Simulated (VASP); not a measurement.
# ZrS2 (P-3m1) in VASP: notebook, part 2 of 3

VASP 6.6.1.

## Step 3: Single point, r2SCAN

The input, POSCAR:

```
ZrS2
1.0
    3.6913830000      0.0000000000      0.0000000000
   -1.8456915000      3.1968314531      0.0000000000
    0.0000000000      0.0000000000      6.0410770000
Zr S
1 2
Direct
    0.0000000000      0.0000000000      0.0000000000
    0.6666666667      0.3333333333      0.7620900000
    0.3333333333      0.6666666667      0.2379100000
```

The input, INCAR.step1:

```
SYSTEM = ZrS2
ALGO = Normal
EDIFF = 1E-5
ENCUT = 550
GGA = PE
GGA_COMPAT = .False.
ISMEAR = -1
LASPH = .True.
LCHARG = .False.
LREAL = .False.
LWAVE = .True.
NBANDS = 19
NELM = 120
PREC = Accurate
SIGMA = 0.02
```

The input, INCAR.step2:

```
SYSTEM = ZrS2
ALGO = Normal
EDIFF = 1E-6
ENCUT = 550
GGA_COMPAT = .False.
ISIF = 2
ISMEAR = -1
ISTART = 1
LASPH = .True.
LCHARG = .True.
LELF = .True.
LMIXTAU = .True.
LREAL = .False.
LVHAR = .True.
LWAVE = .False.
METAGGA = R2SCAN
NBANDS = 19
NELM = 120
PREC = Accurate
SIGMA = 0.02
```

The input, KPOINTS:

```
k-points
0
Gamma
  4 4 2
  0 0 0
```

Potentials or basis: VASP PAW PBE potentials, release 64 (Zr_sv, S).

On the command line:

```console
cat potpaw_PBE.64/Zr_sv/POTCAR potpaw_PBE.64/S/POTCAR > POTCAR
cp INCAR.step1 INCAR
mpirun -np 1 vasp_std > vasp.out
cp INCAR.step2 INCAR
mpirun -np 1 vasp_std > vasp.out
```

OUTCAR:

```text
SYSTEM = ZrS2
   EDIFF = 1E-6
   ENCUT = 550
   ISIF = 2
   ISMEAR = -1
   ISTART = 1
   LASPH = .True.
   LREAL = .False.
   METAGGA = R2SCAN
   NELM = 120
   PREC = Accurate

 ion  position               nearest neighbor table
   1  0.000  0.000  0.000-   2 2.57   3 2.57   2 2.57   3 2.57   2 2.57   3 2.57
   2  0.667  0.333  0.762-   1 2.57   1 2.57   1 2.57
   3  0.333  0.667  0.238-   1 2.57   1 2.57   1 2.57

  LATTYP: Found a hexagonal cell.
 ALAT       =     3.6913830000
 C/A-ratio  =     1.6365348705

  Lattice vectors:

 A1 = (   3.6913830000,   0.0000000000,   0.0000000000)
 A2 = (  -1.8456915000,   3.1968314531,   0.0000000000)
 A3 = (   0.0000000000,   0.0000000000,   6.0410770000)

Analysis of symmetry for initial positions (statically):
=====================================================================
 Subroutine PRICEL returns:
 Original cell was already a primitive cell.

 Routine SETGRP: Setting up the symmetry group for a
 hexagonal supercell.

 Subroutine GETGRP returns: Found 12 space group operations
 (whereof 12 operations were pure point group operations)
 out of a pool of 24 trial point group operations.

The static configuration has the point symmetry D_3d.

Analysis of symmetry for dynamics (positions and initial velocities):
=====================================================================
 Subroutine PRICEL returns:
 Original cell was already a primitive cell.

 Routine SETGRP: Setting up the symmetry group for a
 hexagonal supercell.

 Subroutine GETGRP returns: Found 12 space group operations
 (whereof 12 operations were pure point group operations)
 out of a pool of 24 trial point group operations.

The dynamic configuration has the point symmetry D_3d.

 Subroutine INISYM returns: Found 12 space group operations
 (whereof 12 operations are pure point group operations),
 and found     1 'primitive' translations

----------------------------------------------------------------------------------------

                                     Primitive cell

  volume of cell :      71.2891

  direct lattice vectors                    reciprocal lattice vectors
     3.691383000  0.000000000  0.000000000     0.270901177  0.156404868  0.000000000
    -1.845691500  3.196831453  0.000000000     0.000000000  0.312809735  0.000000000
     0.000000000  0.000000000  6.041077000     0.000000000  0.000000000  0.165533397

  length of vectors
     3.691383000  3.691383000  6.041077000     0.312809735  0.312809735  0.165533397

  position of ions in fractional coordinates (direct lattice)
     0.000000000  0.000000000  0.000000000
     0.666666667  0.333333333  0.762090000
     0.333333333  0.666666667  0.237910000

  ion indices of the primitive-cell ions
   primitive index   ion index
                 1           1
                 2           2
                 3           3

----------------------------------------------------------------------------------------

 KPOINTS: k-points

Automatic generation of k-mesh.
 Grid dimensions read from file:
 generate k-points for:    4    4    2

 Generating k-lattice:

  Cartesian coordinates                     Fractional coordinates (reciprocal lattice)
     0.067725294  0.039101217  0.000000000     0.250000000  0.000000000  0.000000000
     0.000000000  0.078202434  0.000000000     0.000000000  0.250000000  0.000000000
     0.000000000  0.000000000  0.082766699     0.000000000  0.000000000  0.500000000

  Length of vectors
     0.078202434  0.078202434  0.082766699

  Shift w.r.t. Gamma in fractional coordinates (k-lattice)
     0.000000000  0.000000000  0.000000000

 Subroutine IBZKPT returns following result:
 ===========================================

 Found      8 irreducible k-points:

 Following reciprocal coordinates:
            Coordinates               Weight
  0.000000  0.000000  0.000000      1.000000
  0.250000  0.000000  0.000000      6.000000
  0.500000  0.000000  0.000000      3.000000
  0.250000  0.250000  0.000000      6.000000
  0.000000  0.000000  0.500000      1.000000
  0.250000  0.000000  0.500000      6.000000
  0.500000  0.000000  0.500000      3.000000
  0.250000  0.250000  0.500000      6.000000
   k-points           NKPTS =      8   k-points in BZ     NKDIM =      8   number of bands    NBANDS=     19
   number of dos      NEDOS =    301   number of ions     NIONS =      3
   total plane-waves  NPLWV =  37632
   dimension x,y,z NGX =    28 NGY =   28 NGZ =   48
   dimension x,y,z NGXF=    56 NGYF=   56 NGZF=   96
   ions per type =               1   2
   NGX,Y,Z   is equivalent  to a cutoff of  12.61, 12.61, 13.21 a.u.
   NGXF,Y,Z  is equivalent  to a cutoff of  25.22, 25.22, 26.42 a.u.
 SYSTEM =  ZrS2
   PREC   = accura    normal or accurate (medium, high low for compatibility)
   ISTART =      1    job   : 0-new  1-cont  2-samecut
   ICHARG =      0    charge: 1-file 2-atom 10-const
   ISPIN  =      1    spin polarized calculation?
   LNONCOLLINEAR =      F non collinear calculations
   LSORBIT =      F    spin-orbit coupling
   LASPH  =      T    aspherical Exc in radial PAW
   ENCUT  =  550.0 eV  40.42 Ry    6.36 a.u.   7.06  7.06 11.55*2*pi/ulx,y,z
   NELM   =    120;   NELMIN=  2; NELMDL=  0     # of ELM steps
   EDIFF  = 0.1E-05   stopping-criterion for ELM
   LREAL  =      F    real-space projection
   EDIFFG = 0.1E-04   stopping-criterion for IOM
   NSW    =      0    number of steps for IOM
   IBRION =     -1    ionic relax: 0-MD 1-quasi-New 2-CG
   NFREE  =      0    steps in history (QN), initial steepest desc. (CG)
   ISIF   =      2    stress and relaxation
   ISYM   =      2    0-nonsym 1-usesym 2-fastsym
   POTIM  = 0.5000    time-step for ionic-motion
   TEBEG  =    0.0;   TEEND  =   0.0 temperature during run
   PSTRESS=    0.0 pullay stress
   NELECT =      24.0000    total number of electrons
   NUPDOWN=      -1.0000    fix difference up-down
   EMIN   =  10.00;   EMAX   =-10.00  energy-range for DOS
   EFERMI =   0.00;   METHOD = LEGACY
   ISMEAR =    -1;   SIGMA  =   0.02  broadening in eV -4-tet -1-fermi 0-gaus
   EFERMI_NEDOS =   21; number of points for ismear=-14 and -15
   IALGO  =     38    algorithm
   IMIX   =      4    mixing-type and parameters
     AMIX     =   0.40;   BMIX     =  1.00
     AMIX_MAG =   1.60;   BMIX_MAG =  1.00
  volume/ion in A,a.u.               =      23.76       160.36
  Fermi-wavevector in a.u.,A,eV,Ry     =   1.138861  2.152136 17.646825  1.297005
  Thomas-Fermi vector in A             =   2.275565
   LORBIT       =      0    0 simple, 1 ext, 2 COOP (PROOUT), +10 PAW based schemes
   METAGGA = R2SCAN    functional components
   LHFCALC =     F    Hartree Fock is set to
   AEXX    =    0.0000 exact exchange contribution
   IVDW    =     0    specifies the selected vdW correction
   LEPSILON=     F    determine dielectric tensor
   LRPA    =     F    only Hartree local field effects (RPA)
 non-spin polarized calculation
  energy-cutoff  :      550.00
  volume of cell :       71.29
 maximum number of plane-waves:      2100
   NGX = 15   NGY = 15   NGZ = 23

 number of electron      23.9999999 magnetization

 Free energy of the ion-electron system (eV)
  ---------------------------------------------------
  ext. energy  EPLUGINS =         0.00000000
  ---------------------------------------------------
  free energy    TOTEN  =       -44.10175678 eV

  energy without entropy =      -44.10175678  energy(sigma->0) =      -44.10175678

 E-fermi :   4.4490     XC(G=0):  -9.8442

 val. band max:        3.8642905401   @ k =   0.0000   0.0000   0.0000
 cond. band min:       5.2293787574   @ k =   0.5000   0.0000   0.5000
 fundamental gap:      1.3650882173
 Fermi energy:         4.4489910620

 k-point     1 :       0.0000    0.0000    0.0000
  band No.  band energies     occupation
      1     -46.7881      2.00000
      2     -24.1406      2.00000
      3     -23.9809      2.00000
      4     -23.9809      2.00000
      5      -9.1984      2.00000
      6      -7.7488      2.00000
[... 11 lines left out ...]
     18      10.4051      0.00000
     19      10.4438      0.00000
[... 133 lines left out ...]
 k-point     8 :       0.2500    0.2500    0.5000
  band No.  band energies     occupation
      1     -46.7698      2.00000
      2     -24.1862      2.00000
      3     -24.0912      2.00000
      4     -24.0783      2.00000
      5      -8.0629      2.00000
      6      -7.9345      2.00000
[... 11 lines left out ...]
     18      12.5895      0.00000
     19      12.6271      0.00000

------------------------ aborting loop because EDIFF is reached ----------------------------------------

  FORCE on cell =-STRESS in cart. coord.  units (eV):
  Direction    XX          YY          ZZ          XY          YZ          ZX
  --------------------------------------------------------------------------------------
  -------------------------------------------------------------------------------------
  Total        0.1782629      0.1782629     -0.0073193     -0.0000000      0.0000000      0.0000000
  in kB        4.0063455      4.0063455     -0.1644956     -0.0000000      0.0000000      0.0000000
  external PRESSURE =       2.6160651 kB  Pullay stress =       0.0000000 kB

 VOLUME and BASIS-vectors are now :
 -----------------------------------------------------------------------------
  energy-cutoff  :      550.00
  volume of cell :       71.29
      direct lattice vectors                 reciprocal lattice vectors
     3.691383000  0.000000000  0.000000000     0.270901177  0.156404868  0.000000000
    -1.845691500  3.196831453  0.000000000     0.000000000  0.312809735  0.000000000
     0.000000000  0.000000000  6.041077000     0.000000000  0.000000000  0.165533397

 POSITION                                       TOTAL-FORCE (eV/Angst)
 -----------------------------------------------------------------------------------
      0.00000      0.00000      0.00000         0.000000      0.000000      0.000000
      1.84569      1.06561      4.60384         0.000000     -0.000000      0.035579
     -0.00000      2.13122      1.43723        -0.000000      0.000000     -0.035579
 -----------------------------------------------------------------------------------
    total drift:                                0.000000      0.000000     -0.000000

  FREE ENERGIE OF THE ION-ELECTRON SYSTEM (eV)
  ---------------------------------------------------
  free  energy   TOTEN  =       -44.1017567766 eV

  energy  without entropy=      -44.1017567766  energy(sigma->0) =      -44.10175678
```

Run time: 78 s. Hardware: 1 thread of Intel Xeon 8259CL, shared host; peak memory 0.2 GiB.

What came out:

```yaml
Free_energy: -44.1018 eV
Pressure: 0.3 GPa
Largest_force: 0.036 eV/Å
Band_gap_on_the_k_mesh: 1.37 eV (least direct gap 1.93 eV)
```

Forces in eV/Å, atoms in the order of the input:
```
Zr   0.000  0.000  0.000
S    0.000  0.000  0.036
S    0.000  0.000 -0.036
```

Stress tensor (GPa, compression positive):
```
 0.40  0.00  0.00
 0.00  0.40  0.00
 0.00  0.00 -0.02
```

Levels at points of the mesh, in eV from the valence-band top:
```
           k point  band 9  band 10  band 11  band 12  band 13  band 14  band 15  band 16
(0.00, 0.00, 0.00)   -2.85    -0.06    -0.06     0.00     1.93     1.93     2.82     5.38
(0.50, 0.00, 0.00)   -2.51    -2.34    -1.66    -1.18     1.53     3.63     3.92     6.06
(0.00, 0.00, 0.50)   -2.82    -1.56    -0.16    -0.16     1.90     1.90     3.17     5.67
(0.50, 0.00, 0.50)   -2.62    -2.21    -0.98    -0.77     1.37     3.62     3.92     5.67
```

Caveat: the k points lie up to 0.52 Å⁻¹ apart; the PAW data sets were made with another functional, which shifts forces and pressure a little. A k mesh can miss the band edges.

[end of part 2 of 3]
